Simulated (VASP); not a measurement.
# CrO2 (P-3m1) in VASP: a series of runs

Runs on CrO2. Level: PBE. Tasks: single point.

Everything below comes from runs of VASP 6.6.1. Logs are shortened: lines on timing, memory, paths and dates and some standing lists are left out, and cuts for length are marked.

## (1) The cell of the first run

It takes space group P-3m1 (No. 164, trigonal). The conventional cell has a = 2.894 Å, b = 2.894 Å, c = 5.343 Å, α = 90.00°, β = 90.00°, γ = 120.00°. Cr (site symmetry -3m) has 6 O at 1.92 Å within 2.5 Å. Within 2.6 Å of O (site symmetry 3m) lie 3 Cr at 1.92 Å and 3 O at 2.53 Å.

## (2) Single point, PBE, collinear spin, ferromagnetic start

INCAR reads:

```
SYSTEM = CrO2
ALGO     = Normal         ! electronic algorithm
EDIFF    = 1E-6           ! SCF threshold, eV
ENCUT    = 600            ! plane-wave cutoff, eV
GGA      = PE             ! functional
GGA_COMPAT= .FALSE.      
ISIF     = 2              ! what is computed and relaxed
ISMEAR   = 0              ! smearing method
ISPIN    = 2              ! spin polarisation
LASPH    = .TRUE.         ! aspherical terms in the spheres
LCHARG   = .TRUE.         ! write CHGCAR
LELF     = .TRUE.         ! ELF
LMAXMIX  = 4              ! l up to which the mixer works
LORBIT   = 11             ! projections on sites
LREAL    = .FALSE.        ! projectors in reciprocal space
LVHAR    = .TRUE.       
LWAVE    = .FALSE.        ! write WAVECAR
MAGMOM   = 2.18 0.28 0.28 ! initial moments
NBANDS   = 23             ! bands
NELM     = 200            ! most SCF steps
NUPDOWN  = 3.0            ! fixed moment
PREC     = Accurate       ! precision mode
SIGMA    = 0.1            ! smearing width, eV
```

KPOINTS reads:

```
k-points
0
G
  18 18 8
  0 0 0
```

POSCAR reads:

```
CrO2
1.0
    2.8937217999      0.0000000000      0.0000000000
   -1.4468609000      2.5060365902      0.0000000000
    0.0000000000      0.0000000000      5.3431273234
Cr O
1 2
Direct
    0.0000000000      0.0000000000      0.0000000000
    0.3333333333      0.6666666667      0.1774269764
    0.6666666667      0.3333333333      0.8225730236
```

Potentials or basis: VASP PAW PBE potentials, release 64 (Cr_pv, O).

Started as:

```bash
> cat potpaw_PBE.64/Cr_pv/POTCAR potpaw_PBE.64/O/POTCAR > POTCAR
> mpirun -np 1 vasp_std > vasp.out
```

OUTCAR:

```text
SYSTEM = CrO2
   EDIFF = 1E-6
   ENCUT = 600
   GGA = PE
   ISIF = 2
   ISMEAR = 0
   ISPIN = 2
   LASPH = .TRUE.
   LORBIT = 11
   LREAL = .FALSE.
   NELM = 200
   NUPDOWN = 3.0
   PREC = Accurate

 ion  position               nearest neighbor table
   1  0.000  0.000  0.000-   2 1.92   3 1.92   3 1.92   2 1.92   3 1.92   2 1.92
   2  0.333  0.667  0.177-   1 1.92   1 1.92   1 1.92
   3  0.667  0.333  0.823-   1 1.92   1 1.92   1 1.92

  LATTYP: Found a hexagonal cell.
 ALAT       =     2.8937217999
 C/A-ratio  =     1.8464550820

  Lattice vectors:

 A1 = (   2.8937217999,   0.0000000000,   0.0000000000)
 A2 = (  -1.4468609000,   2.5060365902,   0.0000000000)
 A3 = (   0.0000000000,   0.0000000000,   5.3431273234)

Analysis of symmetry for initial positions (statically):
=====================================================================
 Subroutine PRICEL returns:
 Original cell was already a primitive cell.

 Routine SETGRP: Setting up the symmetry group for a
 hexagonal supercell.

 Subroutine GETGRP returns: Found 12 space group operations
 (whereof 12 operations were pure point group operations)
 out of a pool of 24 trial point group operations.

The static configuration has the point symmetry D_3d.

Analysis of symmetry for dynamics (positions and initial velocities):
=====================================================================
 Subroutine PRICEL returns:
 Original cell was already a primitive cell.

 Routine SETGRP: Setting up the symmetry group for a
 hexagonal supercell.

 Subroutine GETGRP returns: Found 12 space group operations
 (whereof 12 operations were pure point group operations)
 out of a pool of 24 trial point group operations.

The dynamic configuration has the point symmetry D_3d.

Analysis of structural, dynamic, and magnetic symmetry:
=====================================================================
 Subroutine PRICEL returns:
 Original cell was already a primitive cell.

 Routine SETGRP: Setting up the symmetry group for a
 hexagonal supercell.

 Subroutine GETGRP returns: Found 12 space group operations
 (whereof 12 operations were pure point group operations)
 out of a pool of 24 trial point group operations.

The overall configuration has the point symmetry D_3d.

 Subroutine INISYM returns: Found 12 space group operations
 (whereof 12 operations are pure point group operations),
 and found     1 'primitive' translations

----------------------------------------------------------------------------------------

                                     Primitive cell

  volume of cell :      38.7471

  direct lattice vectors                    reciprocal lattice vectors
     2.893721800  0.000000000  0.000000000     0.345575722  0.199518236  0.000000000
    -1.446860900  2.506036590  0.000000000     0.000000000  0.399036472  0.000000000
     0.000000000  0.000000000  5.343127323     0.000000000  0.000000000  0.187156311

  length of vectors
     2.893721800  2.893721800  5.343127323     0.399036472  0.399036472  0.187156311

  position of ions in fractional coordinates (direct lattice)
     0.000000000  0.000000000  0.000000000
     0.333333333  0.666666667  0.177426976
     0.666666667  0.333333333  0.822573024

  ion indices of the primitive-cell ions
   primitive index   ion index
                 1           1
                 2           2
                 3           3

----------------------------------------------------------------------------------------

 KPOINTS: k-points

Automatic generation of k-mesh.
 Grid dimensions read from file:
 generate k-points for:   18   18    8

 Generating k-lattice:

  Cartesian coordinates                     Fractional coordinates (reciprocal lattice)
     0.019198651  0.011084346  0.000000000     0.055555556  0.000000000  0.000000000
     0.000000000  0.022168693  0.000000000     0.000000000  0.055555556  0.000000000
     0.000000000  0.000000000  0.023394539     0.000000000  0.000000000  0.125000000

  Length of vectors
     0.022168693  0.022168693  0.023394539

  Shift w.r.t. Gamma in fractional coordinates (k-lattice)
     0.000000000  0.000000000  0.000000000

 Subroutine IBZKPT returns following result:
 ===========================================

 Found    266 irreducible k-points:

 Following reciprocal coordinates:
            Coordinates               Weight
  0.000000  0.000000  0.000000      1.000000
  0.055556 -0.000000  0.000000      6.000000
  0.111111 -0.000000  0.000000      6.000000
  0.166667  0.000000  0.000000      6.000000
  0.222222  0.000000  0.000000      6.000000
  0.277778 -0.000000  0.000000      6.000000
[... 16 lines left out ...]
  0.333333  0.111111  0.000000     12.000000
  0.388889  0.111111  0.000000     12.000000
 [... further k-points ...]
   k-points           NKPTS =    266   k-points in BZ     NKDIM =    266   number of bands    NBANDS=     23
   number of dos      NEDOS =    301   number of ions     NIONS =      3
   total plane-waves  NPLWV =  27648
   dimension x,y,z NGX =    24 NGY =   24 NGZ =   48
   dimension x,y,z NGXF=    48 NGYF=   48 NGZF=   96
   ions per type =               1   2
   NGX,Y,Z   is equivalent  to a cutoff of  13.79, 13.79, 14.93 a.u.
   NGXF,Y,Z  is equivalent  to a cutoff of  27.58, 27.58, 29.87 a.u.
 SYSTEM =  CrO2
   PREC   = accura    normal or accurate (medium, high low for compatibility)
   ISTART =      0    job   : 0-new  1-cont  2-samecut
   ICHARG =      2    charge: 1-file 2-atom 10-const
   ISPIN  =      2    spin polarized calculation?
   LNONCOLLINEAR =      F non collinear calculations
   LSORBIT =      F    spin-orbit coupling
   LASPH  =      T    aspherical Exc in radial PAW
   ENCUT  =  600.0 eV  44.10 Ry    6.64 a.u.   5.78  5.78 10.67*2*pi/ulx,y,z
   NELM   =    200;   NELMIN=  2; NELMDL= -5     # of ELM steps
   EDIFF  = 0.1E-05   stopping-criterion for ELM
   LREAL  =      F    real-space projection
   EDIFFG = 0.1E-04   stopping-criterion for IOM
   NSW    =      0    number of steps for IOM
   IBRION =     -1    ionic relax: 0-MD 1-quasi-New 2-CG
   NFREE  =      0    steps in history (QN), initial steepest desc. (CG)
   ISIF   =      2    stress and relaxation
   ISYM   =      2    0-nonsym 1-usesym 2-fastsym
   POTIM  = 0.5000    time-step for ionic-motion
   TEBEG  =    0.0;   TEEND  =   0.0 temperature during run
   PSTRESS=    0.0 pullay stress
   NELECT =      24.0000    total number of electrons
   NUPDOWN=       3.0000    fix difference up-down
   EMIN   =  10.00;   EMAX   =-10.00  energy-range for DOS
   EFERMI =   0.00;   METHOD = LEGACY
   ISMEAR =     0;   SIGMA  =   0.10  broadening in eV -4-tet -1-fermi 0-gaus
   EFERMI_NEDOS =   21; number of points for ismear=-14 and -15
   IALGO  =     38    algorithm
   IMIX   =      4    mixing-type and parameters
     AMIX     =   0.40;   BMIX     =  1.00
     AMIX_MAG =   1.60;   BMIX_MAG =  1.00
  volume/ion in A,a.u.               =      12.92        87.16
  Fermi-wavevector in a.u.,A,eV,Ry     =   1.395507  2.637126 26.496526  1.947440
  Thomas-Fermi vector in A             =   2.518952
   LORBIT       =     11    0 simple, 1 ext, 2 COOP (PROOUT), +10 PAW based schemes
   GGA     = PE    functional components
   LHFCALC =     F    Hartree Fock is set to
   AEXX    =    0.0000 exact exchange contribution
   IVDW    =     0    specifies the selected vdW correction
   LEPSILON=     F    determine dielectric tensor
   LRPA    =     F    only Hartree local field effects (RPA)
 spin polarized calculation
 Gauss-broadening in eV      SIGMA  =   0.10
  energy-cutoff  :      600.00
  volume of cell :       38.75
 maximum number of plane-waves:      1311
   NGX = 11   NGY = 11   NGZ = 21

 number of electron      24.0000001 magnetization       2.9999909

 Free energy of the ion-electron system (eV)
  ---------------------------------------------------
  ext. energy  EPLUGINS =         0.00000000
  ---------------------------------------------------
  free energy    TOTEN  =       -23.79950604 eV

  energy without entropy =      -23.78213007  energy(sigma->0) =      -23.79081805

 E-fermi :   0.5209     XC(G=0):  -9.6168

 val. band max:        2.7466100174   @ k =   0.3889   0.2222   0.1250
 cond. band min:       0.5281600717   @ k =   0.3333   0.0556   0.0000
 fundamental gap:     -2.2184499458
 Fermi energy:         2.7474440114

 spin component 1

 k-point     1 :       0.0000    0.0000    0.0000
  band No.  band energies     occupation
      1     -41.8537      1.00000
      2     -41.7203      1.00000
      3     -41.7203      1.00000
      4     -17.6008      1.00000
      5     -15.5847      1.00000
      6      -3.8920      1.00000
[... 15 lines left out ...]
     22      21.8776      0.00000
     23      21.8776      0.00000
[... 575 lines left out ...]
      1     -41.9634      1.00000
      2     -41.8061      1.00000
      3     -41.7937      1.00000
      4     -16.2322      1.00000
      5     -15.9450      1.00000
      6      -4.3145      1.00000
[... 15 lines left out ...]
     22      18.2156      0.00000
     23      18.7483      0.00000

 [... further k-points ...]

 spin component 2

 k-point     1 :       0.0000    0.0000    0.0000
  band No.  band energies     occupation
      1     -39.3646      1.00000
      2     -39.2494      1.00000
      3     -39.2494      1.00000
      4     -17.1314      1.00000
      5     -15.1083      1.00000
      6      -2.9666      1.00000
[... 15 lines left out ...]
     22      22.6352      0.00000
     23      22.6352      0.00000
[... 575 lines left out ...]
      1     -39.5269      1.00000
      2     -39.3322      1.00000
      3     -39.3068      1.00000
      4     -15.7537      1.00000
      5     -15.4561      1.00000
      6      -3.5889      1.00000
[... 15 lines left out ...]
     22      18.8777      0.00000
     23      19.5822      0.00000

 [... further k-points ...]

------------------------ aborting loop because EDIFF is reached ----------------------------------------

  FORCE on cell =-STRESS in cart. coord.  units (eV):
  Direction    XX          YY          ZZ          XY          YZ          ZX
  --------------------------------------------------------------------------------------
  -------------------------------------------------------------------------------------
  Total        2.7874098      2.7874098      0.5067057     -0.0000000     -0.0000000     -0.0000000
  in kB      115.2581639    115.2581639     20.9520562     -0.0000000     -0.0000000     -0.0000000
  external PRESSURE =      83.8227947 kB  Pullay stress =       0.0000000 kB

 VOLUME and BASIS-vectors are now :
 -----------------------------------------------------------------------------
  energy-cutoff  :      600.00
  volume of cell :       38.75
      direct lattice vectors                 reciprocal lattice vectors
     2.893721800  0.000000000  0.000000000     0.345575722  0.199518236  0.000000000
    -1.446860900  2.506036590  0.000000000     0.000000000  0.399036472  0.000000000
     0.000000000  0.000000000  5.343127323     0.000000000  0.000000000  0.187156311

 POSITION                                       TOTAL-FORCE (eV/Angst)
 -----------------------------------------------------------------------------------
      0.00000      0.00000      0.00000         0.000000      0.000000      0.000000
     -0.00000      1.67069      0.94801        -0.000000     -0.000000      0.337089
      1.44686      0.83535      4.39511         0.000000      0.000000     -0.337089
 -----------------------------------------------------------------------------------
    total drift:                                0.000000     -0.000000      0.000000

  FREE ENERGIE OF THE ION-ELECTRON SYSTEM (eV)
  ---------------------------------------------------
  free  energy   TOTEN  =       -23.7995060366 eV

  energy  without entropy=      -23.7821300695  energy(sigma->0) =      -23.79081805

 total charge

# of ion       s       p       d       tot
------------------------------------------
    1        0.348   6.435   4.151  10.934
    2        1.579   3.407   0.000   4.985
    3        1.579   3.407   0.000   4.985
--------------------------------------------------
tot          3.505  13.249   4.151  20.904

 magnetization (x)

# of ion       s       p       d       tot
------------------------------------------
    1        0.025   0.029   2.305   2.360
    2        0.003   0.229   0.000   0.232
    3        0.003   0.229   0.000   0.232
--------------------------------------------------
tot          0.031   0.488   2.305   2.825
```

Run time: 16 min. Hardware: 1 thread of Oxide Virtual Turin-like, shared host; peak memory 0.47 GiB.

Results:

- Free energy: -23.7995 eV
- Pressure: 8.4 GPa
- Largest force: 0.337 eV/Å
- Net moment: 3.00 μB per cell
- Site moments: Cr +2.36; O +0.23 μB
- Valence electrons inside the program's atomic spheres: Cr 10.93; O 4.99

Forces on the atoms (eV/Å):
```
Cr   0.000  0.000  0.000
O    0.000  0.000  0.337
O    0.000  0.000 -0.337
```

Stress tensor (GPa, compression positive):
```
11.53  0.00  0.00
 0.00 11.53  0.00
 0.00  0.00  2.10
```

Caveat: the stress differs along the axes, from 2 to 12 GPa; the total moment is fixed, so each spin has its own Fermi level and the state may be an excited one; a cell with one magnetic atom can't hold antiferromagnetic order, which such compounds often take.

(Part 1 of 2 ends here.)
